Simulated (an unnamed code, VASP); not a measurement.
One calculation of HPt16, two programs

```
Pt H
1.0
     5.54937    0.00000    0.00000
     2.77469    4.80590    0.00000
     0.00000    0.00000   19.79657
Pt H
16 1
Direct
  0.00000 0.00000 0.32834
  0.50000 0.00000 0.32834
  0.00000 0.50000 0.32834
  0.50000 0.50000 0.32834
  0.16667 0.16667 0.44278
  0.66667 0.16667 0.44278
  0.16667 0.66667 0.44278
  0.66667 0.66667 0.44278
  0.83333 0.33333 0.55722
  0.33333 0.33333 0.55722
  0.83333 0.83333 0.55722
  0.33333 0.83333 0.55722
  0.00000 0.00000 0.67166
  0.50000 0.00000 0.67166
  0.00000 0.50000 0.67166
  0.50000 0.50000 0.67166
  0.00000 0.00000 0.72470
```

Alike in both runs: task single point; functional PBE; k mesh 6 × 6 × 1; occupations gaussian, width 0.1 eV; no spin polarisation.

|  | VASP | unnamed code |
| --- | --- | --- |
| version | VASP 6.6.1 | unnamed code |
| potentials or method | VASP PAW PBE potentials, release 64 (Pt, H) | scalar-relativistic, plane waves, PAW |
| plane-wave cutoff (eV) | 400 | 420 |
| valence electrons in the cell | 161 | 289 |

```csv
,VASP,unnamed code,unnamed code less VASP
rms of the force components (eV/Å),7.344,7.429,+0.0856
```

Atom by atom the forces differ by 0.086 eV/Å (rms over components). VASP's potentials hold 161 valence electrons a cell and the unnamed code's 289, so a difference there can come from the potentials and not from the codes.

Neither program's run includes spin-orbit coupling.

Run times:

|  | VASP | unnamed code |
| --- | --- | --- |
| wall time | not given | 6.6 s |
| run on | 1 core | 8 threads |
| processor | virtual AMD Turin | Intel Xeon Platinum 8488C (Sapphire Rapids) |
| launch command | `mpirun -np 1 vasp_std > vasp.out` | `dft run input.yaml --threads 8 --pin off --max-ram 16384MiB --backend cpu --events-out ev --progress --plain --runs-dir out` |

Each run was timed once on a host shared with other jobs, which can slow it. A run may also have computed things that aren't shown. The unnamed code was a development build. These times show the scale of the cost.
